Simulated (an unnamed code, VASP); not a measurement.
One calculation of VS3, two programs

```
V S
1.0
     5.40152    0.00000    0.00000
     0.00000    5.40152    0.00000
     0.00000    0.00000    5.40152
V S
2 6
Direct
  0.00000 0.00000 0.00000
  0.50000 0.50000 0.50000
  0.00000 0.50000 0.25000
  0.00000 0.50000 0.75000
  0.25000 0.00000 0.50000
  0.75000 0.00000 0.50000
  0.50000 0.75000 0.00000
  0.50000 0.25000 0.00000
```

Alike in both runs: task relaxation of cell and atoms; functional PBE; k mesh 4 × 4 × 4; occupations gaussian, width 0.1 eV; collinear spin.

```csv
,VASP,unnamed code
version,VASP 6.6.1,unnamed code
potentials or method,"VASP PAW PBE potentials, release 64 (V_sv, S), cutoff 500 eV","scalar-relativistic, plane waves, PAW"
valence electrons in the cell,62,62
```

The unnamed code gave:

```
gap on the k mesh at the Fermi level, each at its own relaxed structure (eV) : none
net moment per atom (μB)                                                     : 0.31
size of the moment on the site where the two differ most (μB)                : 1.68
relaxed volume (Å³/atom)                                                     : 14.83
relaxed cell length with the largest relative difference (Å)                 : 4.914
```

Question: Estimate VASP's values.

Answer: gap on the k mesh at the Fermi level, each at its own relaxed structure (eV): none; net moment per atom (μB): 0.00; size of the moment on the site where the two differ most (μB): 0.00; relaxed volume (Å³/atom): 14.37; relaxed cell length with the largest relative difference (Å): 4.863.

The net moments are unlike, so the other rows may belong to different states. Site moments also hang on the region over which each program counts them. A gap of «none» marks a metal or a gap that the smearing closes.

Noted on VASP's run: the volume moved by over 15 %.

How long it took:

- unnamed code: 67 s of wall time on 1 thread of an Arm Neoverse V1, started by `dft run input.yaml --threads 1 --pin off --max-ram 2560MiB --backend cpu --events-out ev --progress --plain --runs-dir out`.

Each time is that of a single run on a host shared with other jobs, which can slow it. The unnamed code's time covers its whole relaxation, of 5 steps. The unnamed code was a development build.
